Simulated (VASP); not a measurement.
# WS2 in VASP: single point with r2SCAN

Aim: the single point of WS2 with r2SCAN.

Everything below comes from runs of VASP 6.6.1. Logs are shortened: lines on timing, memory, paths and dates and some standing lists are left out, and cuts for length are marked.

## Step 1: The cell of the first run

The cell holds a slab with vacuum, 6 atoms: a = 3.181 Å, b = 3.181 Å, c = 33.901 Å, α = 90.00°, β = 90.00°, γ = 120.00°.

## Step 2: Single point, r2SCAN (atoms displaced along a vibrational mode)

Input file POSCAR:

```
WS2
1.0
    3.1810954022      0.0000000000      0.0000000000
   -1.5905477011      2.7549094302      0.0000000000
    0.0000000000      0.0000000000     33.9014800071
W S
2 4
Direct
    0.3333333333      0.6666666667      0.0000000000
    0.3333333333      0.6666666667      0.5000000000
    0.7367906291      0.3846676366      0.4540112451
    0.6666666667      0.3333333333      0.9540112451
    0.6666666667      0.3333333333      0.0459887549
    0.5965427043      0.2819990300      0.5459887549
```

Input file INCAR.step1:

```
PREC     = Accurate       # precision mode
ENCUT    = 520            # plane-wave cutoff, eV
ISMEAR   = 0              # smearing method
SIGMA    = 0.05           # smearing width, eV
LREAL    = F              # projectors in reciprocal space
LASPH    = T              # aspherical terms in the spheres
NELM     = 60             # most SCF steps
NBANDS   = 35             # bands
GGA      = PE             # functional
ALGO     = Normal         # electronic algorithm
EDIFF    = 1E-4           # SCF threshold, eV
LWAVE    = T              # write WAVECAR
LCHARG   = F              # write CHGCAR
```

Input file INCAR.step2:

```
PREC     = Accurate       # precision mode
ENCUT    = 520            # plane-wave cutoff, eV
EDIFF    = 1E-6           # SCF threshold, eV
ISMEAR   = 0              # smearing method
SIGMA    = 0.05           # smearing width, eV
LREAL    = F              # projectors in reciprocal space
LASPH    = T              # aspherical terms in the spheres
NELM     = 60             # most SCF steps
ALGO     = Normal         # electronic algorithm
ISIF     = 2              # what is computed and relaxed
LWAVE    = F              # write WAVECAR
LCHARG   = F              # write CHGCAR
METAGGA  = R2SCAN         # meta-GGA
LMIXTAU  = T            
NBANDS   = 35             # bands
ISTART   = 1
```

Input file KPOINTS:

```
Automatic mesh
0
Gamma
  12 12 1
```

Potentials or basis: VASP PAW PBE potentials, release 64 (W_sv, S).

The run is started by

```
> cat potpaw_PBE.64/W_sv/POTCAR potpaw_PBE.64/S/POTCAR > POTCAR
> cp INCAR.step1 INCAR
> mpirun -np 1 vasp_std > vasp.out
> cp INCAR.step2 INCAR
> mpirun -np 1 vasp_std > vasp.out
```

OUTCAR:

```text
PREC = Accurate
   ENCUT = 520
   EDIFF = 1E-6
   ISMEAR = 0
   LREAL = F
   LASPH = T
   NELM = 60
   ISIF = 2
   METAGGA = R2SCAN
   ISTART = 1

 ion  position               nearest neighbor table
   1  0.333  0.667  0.000-   4 2.41   5 2.41   4 2.41   5 2.41   4 2.41   5 2.41
   2  0.333  0.667  0.500-   3 2.27   6 2.31   6 2.38   3 2.46   3 2.52   6 2.56
   3  0.737  0.385  0.454-   2 2.27   2 2.46   2 2.52
   4  0.667  0.333  0.954-   1 2.41   1 2.41   1 2.41
   5  0.667  0.333  0.046-   1 2.41   1 2.41   1 2.41
   6  0.597  0.282  0.546-   2 2.31   2 2.38   2 2.56

  LATTYP: Found a hexagonal cell.
 ALAT       =     3.1810954022
 C/A-ratio  =    10.6571717351

  Lattice vectors:

 A1 = (   3.1810954022,   0.0000000000,   0.0000000000)
 A2 = (  -1.5905477011,   2.7549094302,   0.0000000000)
 A3 = (   0.0000000000,   0.0000000000,  33.9014800071)

Analysis of symmetry for initial positions (statically):
=====================================================================
 Subroutine PRICEL returns:
 Original cell was already a primitive cell.

 Routine SETGRP: Setting up the symmetry group for a
 hexagonal supercell.

 Subroutine GETGRP returns: Found  1 space group operations
 (whereof  1 operations were pure point group operations)
 out of a pool of 24 trial point group operations.

The static configuration has the point symmetry C_1 .

Analysis of symmetry for dynamics (positions and initial velocities):
=====================================================================
 Subroutine PRICEL returns:
 Original cell was already a primitive cell.

 Routine SETGRP: Setting up the symmetry group for a
 hexagonal supercell.

 Subroutine GETGRP returns: Found  1 space group operations
 (whereof  1 operations were pure point group operations)
 out of a pool of 24 trial point group operations.

The dynamic configuration has the point symmetry C_1 .

 Subroutine INISYM returns: Found  1 space group operations
 (whereof  1 operations are pure point group operations),
 and found     1 'primitive' translations

----------------------------------------------------------------------------------------

                                     Primitive cell

  volume of cell :     297.1000

  direct lattice vectors                    reciprocal lattice vectors
     3.181095402  0.000000000  0.000000000     0.314357123  0.181494170  0.000000000
    -1.590547701  2.754909430  0.000000000     0.000000000  0.362988340  0.000000000
     0.000000000  0.000000000 33.901480007     0.000000000  0.000000000  0.029497237

  length of vectors
     3.181095402  3.181095402 33.901480007     0.362988340  0.362988340  0.029497237

  position of ions in fractional coordinates (direct lattice)
     0.333333333  0.666666667  0.000000000
     0.333333333  0.666666667  0.500000000
     0.736790629  0.384667637  0.454011245
     0.666666667  0.333333333  0.954011245
     0.666666667  0.333333333  0.045988755
     0.596542704  0.281999030  0.545988755

  ion indices of the primitive-cell ions
   primitive index   ion index
                 1           1
                 2           2
                 3           3
                 4           4
                 5           5
                 6           6

----------------------------------------------------------------------------------------

 KPOINTS: Automatic mesh

Automatic generation of k-mesh.
 Grid dimensions read from file:
 generate k-points for:   12   12    1

 Generating k-lattice:

  Cartesian coordinates                     Fractional coordinates (reciprocal lattice)
     0.026196427  0.015124514  0.000000000     0.083333333  0.000000000  0.000000000
     0.000000000  0.030249028  0.000000000     0.000000000  0.083333333  0.000000000
     0.000000000  0.000000000  0.029497237     0.000000000  0.000000000  1.000000000

  Length of vectors
     0.030249028  0.030249028  0.029497237

  Shift w.r.t. Gamma in fractional coordinates (k-lattice)
     0.000000000  0.000000000  0.000000000

 Subroutine IBZKPT returns following result:
 ===========================================

 Found     74 irreducible k-points:

 Following reciprocal coordinates:
            Coordinates               Weight
  0.000000  0.000000  0.000000      1.000000
  0.083333 -0.000000  0.000000      2.000000
  0.000000  0.083333  0.000000      2.000000
 -0.083333  0.083333  0.000000      2.000000
  0.166667  0.000000  0.000000      2.000000
  0.000000  0.166667  0.000000      2.000000
[... 16 lines left out ...]
  0.166667  0.083333  0.000000      2.000000
 -0.083333  0.250000  0.000000      2.000000
 [... further k-points ...]
   k-points           NKPTS =     74   k-points in BZ     NKDIM =     74   number of bands    NBANDS=     35
   number of dos      NEDOS =    301   number of ions     NIONS =      6
   total plane-waves  NPLWV = 145152
   dimension x,y,z NGX =    24 NGY =   24 NGZ =  252
   dimension x,y,z NGXF=    48 NGYF=   48 NGZF=  504
   ions per type =               2   4
   NGX,Y,Z   is equivalent  to a cutoff of  12.54, 12.54, 12.36 a.u.
   NGXF,Y,Z  is equivalent  to a cutoff of  25.09, 25.09, 24.72 a.u.
 SYSTEM =  unknown system
   PREC   = accura    normal or accurate (medium, high low for compatibility)
   ISTART =      1    job   : 0-new  1-cont  2-samecut
   ICHARG =      0    charge: 1-file 2-atom 10-const
   ISPIN  =      1    spin polarized calculation?
   LNONCOLLINEAR =      F non collinear calculations
   LSORBIT =      F    spin-orbit coupling
   LASPH  =      T    aspherical Exc in radial PAW
   ENCUT  =  520.0 eV  38.22 Ry    6.18 a.u.   5.91  5.91 63.03*2*pi/ulx,y,z
   NELM   =     60;   NELMIN=  2; NELMDL=  0     # of ELM steps
   EDIFF  = 0.1E-05   stopping-criterion for ELM
   LREAL  =      F    real-space projection
   EDIFFG = 0.1E-04   stopping-criterion for IOM
   NSW    =      0    number of steps for IOM
   IBRION =     -1    ionic relax: 0-MD 1-quasi-New 2-CG
   NFREE  =      0    steps in history (QN), initial steepest desc. (CG)
   ISIF   =      2    stress and relaxation
   ISYM   =      2    0-nonsym 1-usesym 2-fastsym
   POTIM  = 0.5000    time-step for ionic-motion
   TEBEG  =    0.0;   TEEND  =   0.0 temperature during run
   PSTRESS=    0.0 pullay stress
   NELECT =      52.0000    total number of electrons
   NUPDOWN=      -1.0000    fix difference up-down
   EMIN   =  10.00;   EMAX   =-10.00  energy-range for DOS
   EFERMI =   0.00;   METHOD = LEGACY
   ISMEAR =     0;   SIGMA  =   0.05  broadening in eV -4-tet -1-fermi 0-gaus
   EFERMI_NEDOS =   21; number of points for ismear=-14 and -15
   IALGO  =     38    algorithm
   IMIX   =      4    mixing-type and parameters
     AMIX     =   0.40;   BMIX     =  1.00
     AMIX_MAG =   1.60;   BMIX_MAG =  1.00
  volume/ion in A,a.u.               =      49.52       334.15
  Fermi-wavevector in a.u.,A,eV,Ry     =   0.915746  1.730509 11.409721  0.838591
  Thomas-Fermi vector in A             =   2.040523
   LORBIT       =      0    0 simple, 1 ext, 2 COOP (PROOUT), +10 PAW based schemes
   METAGGA = R2SCAN    functional components
   LHFCALC =     F    Hartree Fock is set to
   AEXX    =    0.0000 exact exchange contribution
   IVDW    =     0    specifies the selected vdW correction
   LEPSILON=     F    determine dielectric tensor
   LRPA    =     F    only Hartree local field effects (RPA)
 non-spin polarized calculation
 Gauss-broadening in eV      SIGMA  =   0.05
  energy-cutoff  :      520.00
  volume of cell :      297.10
 maximum number of plane-waves:      8051
   NGX = 11   NGY = 11   NGZ =127

 number of electron      51.9999996 magnetization

 Free energy of the ion-electron system (eV)
  ---------------------------------------------------
  ext. energy  EPLUGINS =         0.00000000
  ---------------------------------------------------
  free energy    TOTEN  =      -139.67207880 eV

  energy without entropy =     -139.67207880  energy(sigma->0) =     -139.67207880

 E-fermi :  -0.9680     XC(G=0):  -4.5987

 val. band max:       -1.2847913128   @ k =   0.0000   0.0000   0.0000
 cond. band min:       0.5184654518   @ k =   0.3333   0.3333   0.0000
 fundamental gap:      1.8032567647
 Fermi energy:        -0.9679615147

 k-point     1 :       0.0000    0.0000    0.0000
  band No.  band energies     occupation
      1     -77.3515      2.00000
      2     -77.3417      2.00000
      3     -40.9504      2.00000
      4     -40.9393      2.00000
      5     -40.7988      2.00000
      6     -40.7864      2.00000
[... 27 lines left out ...]
     34       2.2191      0.00000
     35       4.2133      0.00000

 k-point     2 :       0.0833   -0.0000    0.0000
  band No.  band energies     occupation
      1     -77.3502      2.00000
      2     -77.3404      2.00000
      3     -40.9460      2.00000
      4     -40.9348      2.00000
      5     -40.8229      2.00000
      6     -40.8101      2.00000
[... 27 lines left out ...]
     34       2.3002      0.00000
     35       4.4653      0.00000

 k-point     3 :       0.0000    0.0833    0.0000
  band No.  band energies     occupation
      1     -77.3502      2.00000
      2     -77.3404      2.00000
      3     -40.9460      2.00000
      4     -40.9348      2.00000
      5     -40.8187      2.00000
      6     -40.8101      2.00000
[... 27 lines left out ...]
     34       2.2013      0.00000
     35       4.4675      0.00000

 k-point     4 :      -0.0833    0.0833    0.0000
  band No.  band energies     occupation
      1     -77.3502      2.00000
      2     -77.3404      2.00000
      3     -40.9459      2.00000
      4     -40.9348      2.00000
      5     -40.8132      2.00000
      6     -40.8101      2.00000
[... 27 lines left out ...]
     34       2.1827      0.00000
     35       4.4693      0.00000

 k-point     5 :       0.1667    0.0000    0.0000
  band No.  band energies     occupation
      1     -77.3467      2.00000
      2     -77.3369      2.00000
      3     -40.9343      2.00000
      4     -40.9224      2.00000
      5     -40.8886      2.00000
      6     -40.8767      2.00000
[... 638 lines left out ...]
 k-point    22 :      -0.1667    0.0833    0.0000
  band No.  band energies     occupation
      1     -77.3478      2.00000
      2     -77.3380      2.00000
      3     -40.9377      2.00000
      4     -40.9264      2.00000
      5     -40.8624      2.00000
      6     -40.8544      2.00000
[... 27 lines left out ...]
     34       2.4663      0.00000
     35       4.7879      0.00000

 k-point    23 :       0.1667    0.0833    0.0000
  band No.  band energies     occupation
      1     -77.3437      2.00000
      2     -77.3339      2.00000
      3     -40.9442      2.00000
      4     -40.9294      2.00000
      5     -40.9211      2.00000
      6     -40.9117      2.00000
[... 27 lines left out ...]
     34       3.0801      0.00000
     35       5.3216      0.00000

 k-point    24 :      -0.0833    0.2500    0.0000
  band No.  band energies     occupation
      1     -77.3437      2.00000
      2     -77.3339      2.00000
      3     -40.9349      2.00000
      4     -40.9294      2.00000
      5     -40.9213      2.00000
      6     -40.9117      2.00000
[... 27 lines left out ...]
     34       2.9143      0.00000
     35       5.3246      0.00000

 [... further k-points ...]

------------------------ aborting loop because EDIFF is reached ----------------------------------------

  FORCE on cell =-STRESS in cart. coord.  units (eV):
  Direction    XX          YY          ZZ          XY          YZ          ZX
  --------------------------------------------------------------------------------------
  -------------------------------------------------------------------------------------
  Total        0.7254007      0.7139043      1.7011148      0.0440029      4.4951812      4.4959337
  in kB        3.9118832      3.8498860      9.1736366      0.2372956     24.2412556     24.2453132
  external PRESSURE =       5.6451353 kB  Pullay stress =       0.0000000 kB

 VOLUME and BASIS-vectors are now :
 -----------------------------------------------------------------------------
  energy-cutoff  :      520.00
  volume of cell :      297.10
      direct lattice vectors                 reciprocal lattice vectors
     3.181095402  0.000000000  0.000000000     0.314357123  0.181494170  0.000000000
    -1.590547701  2.754909430  0.000000000     0.000000000  0.362988340  0.000000000
     0.000000000  0.000000000 33.901480007     0.000000000  0.000000000  0.029497237

 POSITION                                       TOTAL-FORCE (eV/Angst)
 -----------------------------------------------------------------------------------
     -0.00000      1.83661      0.00000        -0.000005      0.000003      0.000002
     -0.00000      1.83661     16.95074         0.664696      0.000501      0.110626
      1.73197      1.05972     15.39165        -1.774263     -1.441985     -0.594167
      1.59055      0.91830     32.34239        -0.000014      0.000004     -0.021741
      1.59055      0.91830      1.55909        -0.000003      0.000020      0.021742
      1.44913      0.77688     18.50983         1.109590      1.441457      0.483538
 -----------------------------------------------------------------------------------
    total drift:                                0.000047     -0.000055      0.000000

  FREE ENERGIE OF THE ION-ELECTRON SYSTEM (eV)
  ---------------------------------------------------
  free  energy   TOTEN  =      -139.6720787962 eV

  energy  without entropy=     -139.6720787962  energy(sigma->0) =     -139.67207880
```

Run time: 2.9 h. Hardware: 1 thread of Oxide Virtual Turin-like, shared host; peak memory 0.8 GiB.

Results:

| Item | Value |
| --- | --- |
| Free energy | -139.6721 eV |
| Largest force | 2.362 eV/Å |
| Band gap on the k mesh | 1.80 eV |

Forces in eV/Å, atoms in the order of the input:
```
W    0.000  0.000  0.000
W    0.665  0.001  0.111
S   -1.774 -1.442 -0.594
S    0.000  0.000 -0.022
S    0.000  0.000  0.022
S    1.110  1.441  0.484
```

Caveat: the cell differs from its parent crystal (atoms displaced along a vibrational mode); there is no dipole correction, which matters where the two faces differ; the PAW data sets were made with another functional, which shifts forces and pressure a little; spin-orbit coupling is left out, which moves the levels of the heavy elements.
